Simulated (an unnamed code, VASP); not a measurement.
# Mo in VASP and in the unnamed code

```
Mo
1.0
     0.00000    1.95455    2.04522
     1.95455    0.00000    2.04522
     1.95455    1.95455    0.00000
Mo
1
Direct
  0.00000 0.00000 0.00000
```

Change from the starting cell: strain -0.030 along x and y, +0.015 along z, atoms carried along.

Alike in both runs: task single point; functional LDA; k mesh 20 × 20 × 20; occupations gaussian, width 0.15 eV; no spin polarisation.

```csv
,VASP,unnamed code
version,VASP 6.6.1,unnamed code
potentials or method,"VASP PAW LDA potentials, release 64 (Mo_sv)","scalar-relativistic, plane waves, PAW"
plane-wave cutoff (eV),520,420
valence electrons in the cell,14,14
```

|  | VASP | unnamed code | unnamed code less VASP |
| --- | --- | --- | --- |
| gap on the k mesh at the Fermi level (eV) | none | none | - |
| pressure (GPa) | -5.2 | -6.2 | -1.00 |
| traceless stress, the component that is largest in VASP (GPa) | 4.58 | 4.63 | +0.047 |

LDA's correlation is that of Perdew and Zunger in VASP and of Perdew and Wang (1992) in the unnamed code. A gap of «none» marks a metal or a gap that the smearing closes.
